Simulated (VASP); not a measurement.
# AlNi (Pm-3m) in VASP: a series of runs

Runs on AlNi. Level: LDA. Tasks: single point, relaxation of cell and atoms.

Program: VASP 6.6.1. These are calculated values, not measurements. Logs are shortened: lines on timing, memory, paths and dates and some standing lists are left out, and cuts for length are marked.

## 1. The cell of the first run

The structure is cubic, space group Pm-3m (No. 221). The conventional cell has a = 2.832 Å, b = 2.832 Å, c = 2.832 Å, α = 90.00°, β = 90.00°, γ = 90.00°. Ni (site symmetry m-3m) has 8 Al at 2.45 Å and 6 Ni at 2.83 Å within 3.2 Å. Within 3.2 Å of Al (site symmetry m-3m) lie 8 Ni at 2.45 Å and 6 Al at 2.83 Å.

## 2. Single point, LDA

INCAR

```
PREC = Accurate
ENCUT = 600
EDIFF = 1E-6
ISMEAR = 0
SIGMA = 0.1
LREAL = F
LASPH = T
NELM = 120
ALGO = Normal
ISIF = 2
LWAVE = F
LCHARG = F
NBANDS = 14
GGA_COMPAT = F
```

KPOINTS

```
regular mesh
0
Gamma
  14 14 14
```

POSCAR

```
AlNi
1.0
    2.8323626019      0.0000000000      0.0000000000
    0.0000000000      2.8323626019      0.0000000000
    0.0000000000      0.0000000000      2.8323626019
Ni Al
1 1
Direct
    0.0000000000      0.0000000000      0.0000000000
    0.5000000000      0.5000000000      0.5000000000
```

Potentials or basis: VASP PAW LDA potentials, release 64 (Ni, Al).

The run is started by

```console
cat potpaw_LDA.64/Ni/POTCAR potpaw_LDA.64/Al/POTCAR > POTCAR
mpirun -np 1 vasp_std > vasp.out
```

OUTCAR:

```text
PREC = Accurate
   ENCUT = 600
   EDIFF = 1E-6
   ISMEAR = 0
   LREAL = F
   LASPH = T
   NELM = 120
   ISIF = 2

 ion  position               nearest neighbor table
   1  0.000  0.000  0.000-   2 2.45   2 2.45   2 2.45   2 2.45   2 2.45   2 2.45   2 2.45   2 2.45

   2  0.500  0.500  0.500-   1 2.45   1 2.45   1 2.45   1 2.45   1 2.45   1 2.45   1 2.45   1 2.45

  LATTYP: Found a simple cubic cell.
 ALAT       =     2.8323626019

  Lattice vectors:

 A1 = (   2.8323626019,   0.0000000000,   0.0000000000)
 A2 = (   0.0000000000,   2.8323626019,   0.0000000000)
 A3 = (   0.0000000000,   0.0000000000,   2.8323626019)

Analysis of symmetry for initial positions (statically):
=====================================================================
 Subroutine PRICEL returns:
 Original cell was already a primitive cell.

 Routine SETGRP: Setting up the symmetry group for a
 simple cubic supercell.

 Subroutine GETGRP returns: Found 48 space group operations
 (whereof 48 operations were pure point group operations)
 out of a pool of 48 trial point group operations.

The static configuration has the point symmetry O_h .

Analysis of symmetry for dynamics (positions and initial velocities):
=====================================================================
 Subroutine PRICEL returns:
 Original cell was already a primitive cell.

 Routine SETGRP: Setting up the symmetry group for a
 simple cubic supercell.

 Subroutine GETGRP returns: Found 48 space group operations
 (whereof 48 operations were pure point group operations)
 out of a pool of 48 trial point group operations.

The dynamic configuration has the point symmetry O_h .

 Subroutine INISYM returns: Found 48 space group operations
 (whereof 48 operations are pure point group operations),
 and found     1 'primitive' translations

----------------------------------------------------------------------------------------

                                     Primitive cell

  volume of cell :      22.7220

  direct lattice vectors                    reciprocal lattice vectors
     2.832362602  0.000000000  0.000000000     0.353062139  0.000000000  0.000000000
     0.000000000  2.832362602  0.000000000     0.000000000  0.353062139  0.000000000
     0.000000000  0.000000000  2.832362602     0.000000000  0.000000000  0.353062139

  length of vectors
     2.832362602  2.832362602  2.832362602     0.353062139  0.353062139  0.353062139

  position of ions in fractional coordinates (direct lattice)
     0.000000000  0.000000000  0.000000000
     0.500000000  0.500000000  0.500000000
[... 83 lines left out ...]
   ISIF   =      2    stress and relaxation
   ISYM   =      2    0-nonsym 1-usesym 2-fastsym
   POTIM  = 0.5000    time-step for ionic-motion
   TEBEG  =    0.0;   TEEND  =   0.0 temperature during run
   PSTRESS=    0.0 pullay stress
   NELECT =      13.0000    total number of electrons
   NUPDOWN=      -1.0000    fix difference up-down
   EMIN   =  10.00;   EMAX   =-10.00  energy-range for DOS
   EFERMI =   0.00;   METHOD = LEGACY
   ISMEAR =     0;   SIGMA  =   0.10  broadening in eV -4-tet -1-fermi 0-gaus
   EFERMI_NEDOS =   21; number of points for ismear=-14 and -15
   IALGO  =     38    algorithm
   IMIX   =      4    mixing-type and parameters
     AMIX     =   0.40;   BMIX     =  1.00
     AMIX_MAG =   1.60;   BMIX_MAG =  1.00
  volume/ion in A,a.u.               =      11.36        76.67
  Fermi-wavevector in a.u.,A,eV,Ry     =   1.359066  2.568262 25.130769  1.847059
  Thomas-Fermi vector in A             =   2.485845
   LORBIT       =      0    0 simple, 1 ext, 2 COOP (PROOUT), +10 PAW based schemes
   GGA     = CA    functional components
   LHFCALC =     F    Hartree Fock is set to
   AEXX    =    0.0000 exact exchange contribution
   IVDW    =     0    specifies the selected vdW correction
   LEPSILON=     F    determine dielectric tensor
   LRPA    =     F    only Hartree local field effects (RPA)
 non-spin polarized calculation
 Gauss-broadening in eV      SIGMA  =   0.10
  energy-cutoff  :      600.00
  volume of cell :       22.72
 maximum number of plane-waves:       780
 NGX is ok and might be reduce to    24

 number of electron      12.9999994 magnetization

 Free energy of the ion-electron system (eV)
  ---------------------------------------------------
  ext. energy  EPLUGINS =         0.00000000
  ---------------------------------------------------
  free energy    TOTEN  =       -12.19688467 eV

  energy without entropy =      -12.19199723  energy(sigma->0) =      -12.19444095

 E-fermi :  10.4134     XC(G=0): -12.5510

 val. band max:       10.4067488179   @ k =   0.3571   0.2143   0.0714
 cond. band min:      10.4158030092   @ k =   0.3571   0.1429   0.1429
 fundamental gap:      0.0090541913
 Fermi energy:        10.4133835014

 k-point     1 :       0.0000    0.0000    0.0000
  band No.  band energies     occupation
      1      -1.0194      2.00000
      2       6.9420      2.00000
      3       6.9420      2.00000
      4       8.7675      2.00000
      5       8.7675      2.00000
      6       8.7675      2.00000
      7      16.1291      0.00000
      8      16.1291      0.00000
      9      16.1291      0.00000
     10      18.8286      0.00000
     11      18.8286      0.00000
     12      24.9377      0.00000
     13      31.8426      0.00000
     14      31.8426      0.00000
[... 377 lines left out ...]
      1       2.1118      2.00000
      2       5.9933      2.00000
      3       7.3684      2.00000
      4       7.9373      2.00000
      5       8.2004      2.00000
      6       8.5612      2.00000
      7      10.3393      1.70536
      8      14.3645      0.00000
      9      18.5065      0.00000
     10      19.8922      0.00000
     11      22.3887      0.00000
     12      24.6868      0.00000
     13      27.0438      0.00000
     14      28.5691      0.00000

 [... further k-points ...]
[... 5 lines left out ...]
  --------------------------------------------------------------------------------------
  -------------------------------------------------------------------------------------
  Total        0.0547033      0.0547033      0.0547033      0.0000000      0.0000000      0.0000000
  in kB        3.8572454      3.8572454      3.8572454      0.0000000      0.0000000      0.0000000
  external PRESSURE =       3.8572454 kB  Pullay stress =       0.0000000 kB

 VOLUME and BASIS-vectors are now :
 -----------------------------------------------------------------------------
  energy-cutoff  :      600.00
  volume of cell :       22.72
      direct lattice vectors                 reciprocal lattice vectors
     2.832362602  0.000000000  0.000000000     0.353062139  0.000000000  0.000000000
     0.000000000  2.832362602  0.000000000     0.000000000  0.353062139  0.000000000
     0.000000000  0.000000000  2.832362602     0.000000000  0.000000000  0.353062139

 POSITION                                       TOTAL-FORCE (eV/Angst)
 -----------------------------------------------------------------------------------
      0.00000      0.00000      0.00000         0.000000      0.000000      0.000000
      1.41618      1.41618      1.41618         0.000000      0.000000      0.000000
 -----------------------------------------------------------------------------------
    total drift:                                0.000000      0.000000      0.000000

  FREE ENERGIE OF THE ION-ELECTRON SYSTEM (eV)
  ---------------------------------------------------
  free  energy   TOTEN  =       -12.1968846705 eV

  energy  without entropy=      -12.1919972327  energy(sigma->0) =      -12.19444095
```

It took 23 s on 1 thread of Intel Xeon (Emerald Rapids), shared host; peak memory 0.16 GiB.

Results:

| Property | Result |
| --- | --- |
| Free energy | -12.1969 eV |
| Pressure | 0.4 GPa |
| Band gap on the k mesh | zero (an odd number of electrons rules out a gap without spin polarisation) |

## 3. Relaxation of cell and atoms, LDA

This run uses another cell than the first one, of 11.70 Å³/atom.

INCAR

```
SYSTEM = AlNi
PREC = Accurate
ENCUT = 600
EDIFF = 1E-7
ISMEAR = 0
SIGMA = 0.1
LREAL = .False.
LASPH = .True.
NELM = 120
ALGO = Normal
ISIF = 3
LWAVE = .False.
LCHARG = .False.
GGA = CA
IBRION = 2
NSW = 100
EDIFFG = -0.002
GGA_COMPAT = .False.
NELMIN = 4
```

KPOINTS

```
regular mesh
0
Gamma
  14 14 14
  0 0 0
```

POSCAR

```
AlNi
1.0
    2.8600000000      0.0000000000      0.0000000000
    0.0000000000      2.8600000000      0.0000000000
    0.0000000000      0.0000000000      2.8600000000
Ni Al
1 1
Direct
    0.0000000000      0.0000000000      0.0000000000
    0.5000000000      0.5000000000      0.5000000000
```

Potentials or basis: VASP PAW LDA potentials, release 64 (Ni, Al).

The run is started by

```console
cat potpaw_LDA.64/Ni/POTCAR potpaw_LDA.64/Al/POTCAR > POTCAR
mpirun -np 1 vasp_std > vasp.out
```

Wall time 54 s (1 thread of Intel Xeon 8481C, shared host); peak memory 0.17 GiB.

It converged, with:

```
Free energy                           : -12.1972 eV
Relaxed volume                        : 11.38 Å³/atom
Relaxed cell                          : a = 2.834 Å, b = 2.834 Å, c = 2.834 Å, α = 90.00°, β = 90.00°, γ = 90.00°
Space group after relaxing (to 0.1 Å) : Pm-3m (No. 221)
Energy gained by relaxing             : 4.8 meV/atom
Ionic steps                           : 6
Pressure after relaxing               : 0.0 GPa
Band gap on the k mesh                : zero (an odd number of electrons rules out a gap without spin polarisation)
```

Step by step:
| step | energy change (eV) | largest force (eV/Å) | pressure (GPa) | volume (Å³) |
| --- | --- | --- | --- | --- |
| 1 | 0.0000 | 0.0000 | -4.80 | 23.39 |
| 2 | -0.0021 | 0.0000 | 4.62 | 22.23 |
| 3 | -0.0096 | 0.0000 | -0.04 | 22.77 |
| 4 | -0.0096 | 0.0000 | 0.07 | 22.75 |
| 5 | -0.0096 | 0.0000 | -0.04 | 22.77 |
| 6 | -0.0096 | 0.0000 | 0.00 | 22.76 |

Final structure:
```cif
data_structure
_symmetry_space_group_name_H-M 'P 1'
_symmetry_Int_Tables_number 1
_cell_length_a 2.8341
_cell_length_b 2.8341
_cell_length_c 2.8341
_cell_angle_alpha 90.000
_cell_angle_beta 90.000
_cell_angle_gamma 90.000
_cell_volume 22.76
loop_
_atom_site_label
_atom_site_type_symbol
_atom_site_fract_x
_atom_site_fract_y
_atom_site_fract_z
_atom_site_occupancy
Ni1 Ni 0.00000 0.00000 0.00000 1
Al1 Al 0.50000 0.50000 0.50000 1
```

Levels at points of the mesh, in eV from the Fermi level:
| k point | band 5 | band 6 | band 7 | band 8 | band 9 | band 10 |
| --- | --- | --- | --- | --- | --- | --- |
| (0.00, 0.00, 0.00) | -1.64 | -1.64 | 5.71 | 5.71 | 5.71 | 8.41 |
| (0.50, 0.00, 0.00) | -2.39 | -1.54 | -0.67 | 8.45 | 10.25 | 10.25 |
| (0.50, 0.50, 0.00) | -2.22 | -2.22 | -1.07 | 1.58 | 2.74 | 12.71 |
| (0.50, 0.50, 0.50) | -1.04 | 2.02 | 2.02 | 2.02 | 4.07 | 4.74 |
